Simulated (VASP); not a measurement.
# CaAlBrCl3 in VASP: a series of runs

Runs on CaAlBrCl3. Level: PBE. Tasks: single point, relaxation of cell and atoms.

Everything below comes from runs of VASP 6.6.1. Logs are shortened: lines on timing, memory, paths and dates and some standing lists are left out, and cuts for length are marked.

## (1) The cell of the first run

The structure is tetragonal, space group P4/mmm (No. 123). The conventional cell has a = 3.997 Å, b = 3.997 Å, c = 11.855 Å, α = 90.00°, β = 90.00°, γ = 90.00°. Within 3.7 Å of Ca (site symmetry 4/mmm) lie 4 Br at 2.83 Å. Within 3.7 Å of Al (site symmetry 4/mmm) lie 4 Cl at 2.83 Å. Within 3.7 Å of Br (site symmetry 4/mmm) lie 4 Ca at 2.83 Å and 2 Cl at 2.89 Å. Within 3.7 Å of Cl (site symmetry 4/mmm) lie 4 Al at 2.83 Å and 2 Cl at 3.04 Å. Within 3.8 Å of Cl (site symmetry 4mm) lie 1 Br at 2.89 Å and 1 Cl at 3.04 Å.

The cell was generated, and may not be a known phase.

## (2) Single point, PBE

The input, INCAR:

```
SYSTEM = CaAlBrCl3
ALGO = Normal
EDIFF = 1E-6
ENCUT = 500
GGA = PE
GGA_COMPAT = .False.
ISIF = 2
ISMEAR = 0
LASPH = .True.
LCHARG = .True.
LELF = .True.
LREAL = .False.
LVHAR = .True.
LWAVE = .False.
NBANDS = 30
NELM = 120
PREC = Accurate
SIGMA = 0.2
```

The input, KPOINTS:

```
k-points
0
Gamma
  4 4 2
  0 0 0
```

The input, POSCAR:

```
CaAlBrCl3
1.0
    3.9972408870      0.0000000000      0.0000000000
    0.0000000000      3.9972408870      0.0000000000
    0.0000000000      0.0000000000     11.8554941980
Ca Al Br Cl
1 1 1 3
Direct
    0.5000000000      0.5000000000      0.0000000000
    0.5000000000      0.5000000000      0.5000000000
    0.0000000000      0.0000000000      0.0000000000
    0.0000000000      0.0000000000      0.5000000000
    0.0000000000      0.0000000000      0.2438140347
    0.0000000000      0.0000000000      0.7561859653
```

Potentials or basis: VASP PAW PBE potentials, release 64 (Ca_sv, Al, Br, Cl).

Command:

```sh
cat potpaw_PBE.64/Ca_sv/POTCAR potpaw_PBE.64/Al/POTCAR potpaw_PBE.64/Br/POTCAR potpaw_PBE.64/Cl/POTCAR > POTCAR
mpirun -np 1 vasp_std > vasp.out
```

OUTCAR:

```text
SYSTEM = CaAlBrCl3
   EDIFF = 1E-6
   ENCUT = 500
   GGA = PE
   ISIF = 2
   ISMEAR = 0
   LASPH = .True.
   LREAL = .False.
   NELM = 120
   PREC = Accurate

 ion  position               nearest neighbor table
   1  0.500  0.500  0.000-   3 2.83   3 2.83   3 2.83   3 2.83
   2  0.500  0.500  0.500-   4 2.83   4 2.83   4 2.83   4 2.83
   3  0.000  0.000  0.000-   1 2.83   1 2.83   1 2.83   1 2.83
   4  0.000  0.000  0.500-   2 2.83   2 2.83   2 2.83   2 2.83
   5  0.000  0.000  0.244-
   6  0.000  0.000  0.756-

  LATTYP: Found a simple tetragonal cell.
 ALAT       =     3.9972408870
 C/A-ratio  =     2.9659193762

  Lattice vectors:

 A1 = (   3.9972408870,   0.0000000000,   0.0000000000)
 A2 = (   0.0000000000,   3.9972408870,   0.0000000000)
 A3 = (   0.0000000000,   0.0000000000,  11.8554941980)

Analysis of symmetry for initial positions (statically):
=====================================================================
 Subroutine PRICEL returns:
 Original cell was already a primitive cell.

 Routine SETGRP: Setting up the symmetry group for a
 simple tetragonal supercell.

 Subroutine GETGRP returns: Found 16 space group operations
 (whereof 16 operations were pure point group operations)
 out of a pool of 16 trial point group operations.

The static configuration has the point symmetry D_4h.

Analysis of symmetry for dynamics (positions and initial velocities):
=====================================================================
 Subroutine PRICEL returns:
 Original cell was already a primitive cell.

 Routine SETGRP: Setting up the symmetry group for a
 simple tetragonal supercell.

 Subroutine GETGRP returns: Found 16 space group operations
 (whereof 16 operations were pure point group operations)
 out of a pool of 16 trial point group operations.

The dynamic configuration has the point symmetry D_4h.

 Subroutine INISYM returns: Found 16 space group operations
 (whereof 16 operations are pure point group operations),
 and found     1 'primitive' translations

----------------------------------------------------------------------------------------

                                     Primitive cell

  volume of cell :     189.4263

  direct lattice vectors                    reciprocal lattice vectors
     3.997240887  0.000000000  0.000000000     0.250172564  0.000000000  0.000000000
     0.000000000  3.997240887  0.000000000     0.000000000  0.250172564  0.000000000
     0.000000000  0.000000000 11.855494198     0.000000000  0.000000000  0.084349078

  length of vectors
     3.997240887  3.997240887 11.855494198     0.250172564  0.250172564  0.084349078

  position of ions in fractional coordinates (direct lattice)
     0.500000000  0.500000000  0.000000000
     0.500000000  0.500000000  0.500000000
     0.000000000  0.000000000  0.000000000
     0.000000000  0.000000000  0.500000000
     0.000000000  0.000000000  0.243814035
     0.000000000  0.000000000  0.756185965

  ion indices of the primitive-cell ions
   primitive index   ion index
                 1           1
                 2           2
                 3           3
                 4           4
                 5           5
                 6           6

----------------------------------------------------------------------------------------

 KPOINTS: k-points

Automatic generation of k-mesh.
 Grid dimensions read from file:
 generate k-points for:    4    4    2

 Generating k-lattice:

  Cartesian coordinates                     Fractional coordinates (reciprocal lattice)
     0.062543141  0.000000000  0.000000000     0.250000000  0.000000000  0.000000000
     0.000000000  0.062543141  0.000000000     0.000000000  0.250000000  0.000000000
     0.000000000  0.000000000  0.042174539     0.000000000  0.000000000  0.500000000

  Length of vectors
     0.062543141  0.062543141  0.042174539

  Shift w.r.t. Gamma in fractional coordinates (k-lattice)
     0.000000000  0.000000000  0.000000000

 Subroutine IBZKPT returns following result:
 ===========================================

 Found     12 irreducible k-points:

 Following reciprocal coordinates:
            Coordinates               Weight
  0.000000  0.000000  0.000000      1.000000
  0.250000  0.000000  0.000000      4.000000
  0.500000  0.000000  0.000000      2.000000
  0.250000  0.250000  0.000000      4.000000
  0.500000  0.250000  0.000000      4.000000
  0.500000  0.500000  0.000000      1.000000
  0.000000  0.000000  0.500000      1.000000
  0.250000  0.000000  0.500000      4.000000
  0.500000  0.000000  0.500000      2.000000
  0.250000  0.250000  0.500000      4.000000
  0.500000  0.250000  0.500000      4.000000
  0.500000  0.500000  0.500000      1.000000
   k-points           NKPTS =     12   k-points in BZ     NKDIM =     12   number of bands    NBANDS=     30
   number of dos      NEDOS =    301   number of ions     NIONS =      6
   total plane-waves  NPLWV =  81000
[... 99 lines left out ...]
      3     -22.5902      2.00000
      4     -22.5882      2.00000
      5     -15.5383      2.00000
      6     -13.8721      2.00000
[... 22 lines left out ...]
     29       5.2751      0.00000
     30       5.5653      0.00000

 k-point     4 :       0.2500    0.2500    0.0000
  band No.  band energies     occupation
      1     -41.6161      2.00000
      2     -22.6606      2.00000
      3     -22.6386      2.00000
      4     -22.5885      2.00000
      5     -15.6565      2.00000
      6     -13.8846      2.00000
[... 22 lines left out ...]
     29       6.1890      0.00000
     30       6.6913      0.00000

 k-point     5 :       0.5000    0.2500    0.0000
  band No.  band energies     occupation
      1     -41.6140      2.00000
      2     -22.7003      2.00000
      3     -22.6312      2.00000
      4     -22.5856      2.00000
      5     -15.5993      2.00000
      6     -13.8112      2.00000
[... 22 lines left out ...]
     29       5.4354      0.00000
     30       6.4518      0.00000

 k-point     6 :       0.5000    0.5000    0.0000
  band No.  band energies     occupation
      1     -41.6119      2.00000
      2     -22.6716      2.00000
      3     -22.6716      2.00000
      4     -22.5830      2.00000
      5     -15.6610      2.00000
      6     -13.7481      2.00000
[... 22 lines left out ...]
     29       7.1700      0.00000
     30       7.1701      0.00000

 k-point     7 :       0.0000    0.0000    0.5000
  band No.  band energies     occupation
      1     -41.6205      2.00000
      2     -22.6058      2.00000
      3     -22.6058      2.00000
      4     -22.5945      2.00000
      5     -15.8850      2.00000
      6     -14.0358      2.00000
[... 22 lines left out ...]
     29       5.7443      0.00000
     30       6.5574      0.00000

 k-point     8 :       0.2500    0.0000    0.5000
  band No.  band energies     occupation
      1     -41.6183      2.00000
      2     -22.6679      2.00000
      3     -22.5980      2.00000
      4     -22.5913      2.00000
      5     -15.7147      2.00000
      6     -13.9565      2.00000
[... 22 lines left out ...]
     29       5.4402      0.00000
     30       5.9173      0.00000

 k-point     9 :       0.5000    0.0000    0.5000
  band No.  band energies     occupation
      1     -41.6161      2.00000
      2     -22.7285      2.00000
      3     -22.5902      2.00000
      4     -22.5882      2.00000
      5     -15.5382      2.00000
      6     -13.8735      2.00000
[... 22 lines left out ...]
     29       5.2755      0.00000
     30       5.4688      0.00000

 k-point    10 :       0.2500    0.2500    0.5000
  band No.  band energies     occupation
      1     -41.6161      2.00000
      2     -22.6606      2.00000
      3     -22.6386      2.00000
      4     -22.5885      2.00000
      5     -15.6564      2.00000
      6     -13.8859      2.00000
[... 22 lines left out ...]
     29       6.1968      0.00000
     30       6.6903      0.00000

 k-point    11 :       0.5000    0.2500    0.5000
  band No.  band energies     occupation
      1     -41.6140      2.00000
      2     -22.7003      2.00000
      3     -22.6312      2.00000
      4     -22.5857      2.00000
      5     -15.5992      2.00000
      6     -13.8125      2.00000
[... 22 lines left out ...]
     29       5.4394      0.00000
     30       6.3511      0.00000

 k-point    12 :       0.5000    0.5000    0.5000
  band No.  band energies     occupation
      1     -41.6119      2.00000
      2     -22.6717      2.00000
      3     -22.6717      2.00000
      4     -22.5830      2.00000
      5     -15.6609      2.00000
      6     -13.7494      2.00000
[... 22 lines left out ...]
     29       6.9321      0.00000
     30       7.1744      0.00000

------------------------ aborting loop because EDIFF is reached ----------------------------------------

  FORCE on cell =-STRESS in cart. coord.  units (eV):
  Direction    XX          YY          ZZ          XY          YZ          ZX
  --------------------------------------------------------------------------------------
  -------------------------------------------------------------------------------------
  Total        0.1742509      0.1742509      0.7877615      0.0000000      0.0000000      0.0000000
  in kB        1.4738231      1.4738231      6.6629265      0.0000000      0.0000000      0.0000000
  external PRESSURE =       3.2035242 kB  Pullay stress =       0.0000000 kB

 VOLUME and BASIS-vectors are now :
 -----------------------------------------------------------------------------
  energy-cutoff  :      500.00
  volume of cell :      189.43
      direct lattice vectors                 reciprocal lattice vectors
     3.997240887  0.000000000  0.000000000     0.250172564  0.000000000  0.000000000
     0.000000000  3.997240887  0.000000000     0.000000000  0.250172564  0.000000000
     0.000000000  0.000000000 11.855494198     0.000000000  0.000000000  0.084349078

 POSITION                                       TOTAL-FORCE (eV/Angst)
 -----------------------------------------------------------------------------------
      1.99862      1.99862      0.00000         0.000000      0.000000      0.000000
      1.99862      1.99862      5.92775         0.000000      0.000000      0.000000
      0.00000      0.00000      0.00000         0.000000      0.000000      0.000000
      0.00000      0.00000      5.92775         0.000000      0.000000      0.000000
      0.00000      0.00000      2.89054         0.000000      0.000000      0.020120
      0.00000      0.00000      8.96496        -0.000000     -0.000000     -0.020120
 -----------------------------------------------------------------------------------
    total drift:                                0.000000      0.000000      0.000000

  FREE ENERGIE OF THE ION-ELECTRON SYSTEM (eV)
  ---------------------------------------------------
  free  energy   TOTEN  =       -16.6704064011 eV

  energy  without entropy=      -16.6179451493  energy(sigma->0) =      -16.64417578
```

It took 90 s on 1 thread of Intel Xeon 8481C, shared host; peak memory 0.3 GiB.

What came out:

```yaml
Free_energy: -16.6704 eV
Pressure: 0.3 GPa
Largest_force: 0.020 eV/Å
Band_gap_on_the_k_mesh: zero (an odd number of electrons rules out a gap without spin polarisation)
```

Forces in eV/Å, atoms in the order of the input:
```
Ca   0.000  0.000  0.000
Al   0.000  0.000  0.000
Br   0.000  0.000  0.000
Cl   0.000  0.000  0.000
Cl   0.000  0.000  0.020
Cl   0.000  0.000 -0.020
```

Stress tensor (GPa, compression positive):
```
0.15 0.00 0.00
0.00 0.15 0.00
0.00 0.00 0.67
```

Caveat: the k points lie up to 0.39 Å⁻¹ apart, too coarse for converged energies and pressures of a metal; an odd number of electrons without spin polarisation forces a metal; a magnetic or distorted state may lie lower.

## (3) Single point, PBE

This run uses another cell than the first one, of 27.18 Å³/atom.

Edit INCAR of step 2 so:

```diff
@@ -9,6 +9,4 @@
 LASPH = .True.
-LCHARG = .True.
-LELF = .True.
+LCHARG = .False.
 LREAL = .False.
-LVHAR = .True.
 LWAVE = .False.
```

The input, KPOINTS:

```
k-points
0
Gamma
  3 3 3
  0 0 0
```

The input, POSCAR:

```
CaAlBrCl3
1.0
    7.8477209000     -0.5106059079      0.9587330658
    0.1028529189      4.9067193906      1.6351405727
    3.4734345871      3.4072315582      5.8527991521
Ca Al Br Cl
1 1 1 3
Direct
    0.5000000000      0.5000000000      0.0000000000
    0.0000000000      0.5000000000      0.0000000000
    0.0000000000      0.0000000000      0.0000000000
    0.0000000000      0.0000000000      0.5000000000
    0.5000000000      0.0000000000      0.0000000000
    0.5000000000      0.0000000000      0.5000000000
```

Potentials or basis: VASP PAW PBE potentials, release 64 (Ca_sv, Al, Br, Cl).

Command:

```sh
cat potpaw_PBE.64/Ca_sv/POTCAR potpaw_PBE.64/Al/POTCAR potpaw_PBE.64/Br/POTCAR potpaw_PBE.64/Cl/POTCAR > POTCAR
mpirun -np 1 vasp_std > vasp.out
```

Wall time 94 s (1 thread of Intel Xeon 8481C, shared host); peak memory 0.39 GiB.

The run converged. Its results:

| Property | Result |
| --- | --- |
| Free energy | -21.5647 eV |
| Pressure | 0.1 GPa |
| Band gap on the k mesh | zero (an odd number of electrons rules out a gap without spin polarisation) |

Stress tensor (GPa, compression positive):
```
0.17 0.00 0.08
0.00 0.02 0.00
0.08 0.00 0.10
```

Levels at points of the mesh, in eV from the Fermi level:
```csv
k point,band 17,band 18,band 19,band 20,band 21,band 22,band 23,band 24
"(0.00, 0.00, 0.00)",-2.66,-2.65,-2.60,-1.98,-1.96,2.43,3.10,3.11
```

Caveat: the k points lie up to 0.40 Å⁻¹ apart, too coarse for converged energies and pressures of a metal; an odd number of electrons without spin polarisation forces a metal; a magnetic or distorted state may lie lower.

## (4) Relaxation of cell and atoms, PBE

This run uses another cell than the first one, of 27.94 Å³/atom.

The input, INCAR:

```
SYSTEM = CaAlBrCl3
PREC = Accurate
ENCUT = 500
EDIFF = 1E-7
ISMEAR = 0
SIGMA = 0.2
LREAL = .False.
LASPH = .True.
NELM = 120
ALGO = Normal
ISIF = 3
LWAVE = .False.
LCHARG = .False.
GGA = PE
IBRION = 2
NSW = 36
EDIFFG = -0.08
GGA_COMPAT = .False.
NELMIN = 4
```

The input, KPOINTS:

```
Automatic mesh
0
Gamma
  3 3 3
  0 0 0
```

The input, POSCAR:

```
CaAlBrCl3
1.0
    5.5793160300      0.0000000000      0.0000000000
    0.0000000000      5.5793160300      0.0000000000
    0.0000000000      0.0000000000      5.3849005800
Ca Al Br Cl
1 1 1 3
Direct
    0.0000000000      0.0000000000      0.5000000000
    0.0000000000      0.0000000000      0.0000000000
    0.5000000000      0.5000000000      0.0000000000
    0.0000000000      0.5000000000      0.5000000000
    0.5000000000      0.0000000000      0.5000000000
    0.5000000000      0.5000000000      0.5000000000
```

Command:

```sh
cat potpaw_PBE.64/Ca_sv/POTCAR potpaw_PBE.64/Al/POTCAR potpaw_PBE.64/Br/POTCAR potpaw_PBE.64/Cl/POTCAR > POTCAR
mpirun -np 1 vasp_std > vasp.out
```

Run time: 2.6 min. Hardware: 1 thread of Intel Xeon 8481C, shared host; peak memory 0.28 GiB.

Results (log left out):

| Quantity | Value |
| --- | --- |
| Free energy | -16.0929 eV |
| Relaxed volume | 38.52 Å³/atom |
| Relaxed cell | a = 5.348 Å, b = 5.348 Å, c = 8.081 Å, α = 90.00°, β = 90.00°, γ = 90.00° |
| Space group after relaxing (to 0.1 Å) | P4/mmm (No. 123) |
| Energy gained by relaxing | 319.0 meV/atom |
| Ionic steps | 8 |
| Pressure after relaxing | -0.1 GPa |
| Band gap on the k mesh | zero (an odd number of electrons rules out a gap without spin polarisation) |

Stress tensor (GPa, compression positive):
```
-0.02  0.00  0.00
 0.00 -0.02  0.00
 0.00  0.00 -0.30
```

Step by step:
```csv
step,energy change (eV),largest force (eV/Å),pressure (GPa),volume (Å³)
1,0.0000,0.0000,4.52,167.63
2,-1.1092,0.0000,0.65,186.49
3,-1.2670,0.0000,0.01,193.04
4,-1.5468,0.0000,-0.77,205.96
5,-1.8663,0.0000,-0.95,230.96
6,-1.8846,0.0000,-0.88,238.13
7,-1.9060,0.0000,0.33,227.63
8,-1.9143,0.0000,-0.11,231.14
```

Final structure:
```cif
data_structure
_symmetry_space_group_name_H-M 'P 1'
_symmetry_Int_Tables_number 1
_cell_length_a 5.3482
_cell_length_b 5.3482
_cell_length_c 8.0809
_cell_angle_alpha 90.000
_cell_angle_beta 90.000
_cell_angle_gamma 90.000
_cell_volume 231.14
loop_
_atom_site_label
_atom_site_type_symbol
_atom_site_fract_x
_atom_site_fract_y
_atom_site_fract_z
_atom_site_occupancy
Ca1 Ca 0.00000 0.00000 0.50000 1
Al1 Al 0.00000 0.00000 0.00000 1
Br1 Br 0.50000 0.50000 0.00000 1
Cl1 Cl 0.00000 0.50000 0.50000 1
Cl2 Cl 0.50000 0.00000 0.50000 1
Cl3 Cl 0.50000 0.50000 0.50000 1
```

Levels at points of the mesh, in eV from the Fermi level:
```csv
k point,band 18,band 19,band 20,band 21,band 22,band 23
"(0.00, 0.00, 0.00)",-1.90,-1.40,0.27,0.27,0.70,2.37
```

Caveat: the k points lie up to 0.39 Å⁻¹ apart in the final cell, too coarse for converged energies and pressures of a metal; the volume moved by over 15 % at a fixed basis, so the end points are rough; an odd number of electrons without spin polarisation forces a metal; a magnetic or distorted state may lie lower.

## (5) Overview

```csv
task,cell,k mesh,gap on the mesh (eV),pressure (GPa)
single point,"a = 3.997, b = 3.997, c = 11.855 Å, 6 atoms, atomic positions A",4 × 4 × 2,none,0.3
single point,"a = 7.923, b = 5.173, c = 7.611 Å, angles 47.4, 58.9, 90.2°, 6 atoms, atomic positions B",3 × 3 × 3,none,0.1
relaxation of cell and atoms,"relaxed from a = 5.579, b = 5.579, c = 5.385 Å, 6 atoms, atomic positions C",3 × 3 × 3,none,-0.1
```

Alike in all rows: level PBE; potentials or basis VASP PAW PBE potentials, release 64 (Ca_sv, Al, Br, Cl); no spin polarisation; cutoff (eV) 500; smearing gaussian 0.2 eV.

Caveats: all runs use coarse meshes; an odd number of electrons without spin polarisation forces a metal; a magnetic or distorted state may lie lower; the volume moved by over 15 % at a fixed basis, so the end points are rough (at least some runs).

Total energies depend on the potentials used, so only differences within one code and one set of settings carry meaning.
